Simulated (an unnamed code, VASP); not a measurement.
## ScH2 in VASP and in the unnamed code

INCAR

```
SYSTEM = ScH2
PREC     = Accurate       ! precision mode
ENCUT    = 600            ! plane-wave cutoff, eV
EDIFF    = 1E-6           ! SCF threshold, eV
ISMEAR   = 0              ! smearing method
SIGMA    = 0.1            ! smearing width, eV
LREAL    = .False.        ! projectors in reciprocal space
LASPH    = .True.         ! aspherical terms in the spheres
NELM     = 100            ! most SCF steps
ALGO     = Normal         ! electronic algorithm
ISIF     = 3              ! what is computed and relaxed
LWAVE    = .False.        ! write WAVECAR
LCHARG   = .False.        ! write CHGCAR
GGA      = PE             ! functional
IBRION   = 2              ! ionic algorithm
NSW      = 100            ! ionic steps
EDIFFG   = -0.01          ! ionic threshold
```

File KPOINTS:

```
regular mesh
0
Gamma
  18 18 12
  0 0 0
```

Contents of POSCAR:

```
ScH2
1.0
    3.4003659003      0.0000000000      0.0000000000
   -1.7001829501      2.9448032518      0.0000000000
    0.0000000000      0.0000000000      3.6189456887
Sc H
1 2
Direct
    0.0000000000      0.0000000000      0.0000000000
    0.3333333333      0.6666666667      0.0000000000
    0.6666666667      0.3333333333      0.0000000000
```

Input for the unnamed code:

```yaml
crystal:
  lattice:
    - [3.4003659003, 0.0, 0.0]
    - [-1.7001829501, 2.9448032518, 0.0]
    - [0.0, 0.0, 3.6189456887]
  atoms:
    - { symbol: Sc, position: [0.0, 0.0, 0.0] }
    - { symbol: H, position: [0.3333333333, 0.6666666667, 0.0] }
    - { symbol: H, position: [0.6666666667, 0.3333333333, 0.0] }
basis:
  ecutwfc: 420
kpoints:
  mp_grid: { grid: [18, 18, 12] }
hamiltonian:
  xc: pbe
scf:
  occupations: { method: gaussian, width: 0.1 }
output:
  forces: true
  stress: true
  eigenvalues: true
relax:
  adjacent_minimum: "off"
  f_tol: 0.01
  max_steps: 80
  cell: { stress_tol: 0.05 }
```

Alike in both runs: task relaxation of cell and atoms; functional PBE; k mesh 18 × 18 × 12; occupations gaussian, width 0.1 eV; no spin polarisation.

|  | VASP | unnamed code |
| --- | --- | --- |
| version | VASP 6.6.1 | unnamed code |
| potentials or method | VASP PAW PBE potentials, release 64 (Sc_sv, H), cutoff 600 eV | scalar-relativistic, plane waves, PAW |
| valence electrons in the cell | 13 | 13 |

```csv
,VASP,unnamed code,unnamed code less VASP
"gap on the k mesh at the Fermi level, each at its own relaxed structure (eV)",none,none,-
relaxed volume (Å³/atom),12.11,12.08,-0.030
relaxed cell length with the largest relative difference (Å),3.405,3.400,-0.0047
```

A gap of «none» marks a metal or a gap that the smearing closes.

Run times:

|  | VASP | unnamed code |
| --- | --- | --- |
| wall time | not given | 11 s |
| run on | 1 core | 1 thread |
| processor | Intel Xeon Platinum 8488C (Sapphire Rapids) | Arm Neoverse V2 |
| launch command | `mpirun -np 1 vasp_std > vasp.out` | `dft run input.yaml --threads 1 --pin off --max-ram 2048MiB --backend cpu --events-out ev --progress --plain --runs-dir out` |

Each run was timed once on a host shared with other jobs, which can slow it. The unnamed code's time covers its whole relaxation, of 2 steps. The unnamed code was a development build. These times show the scale of the cost.
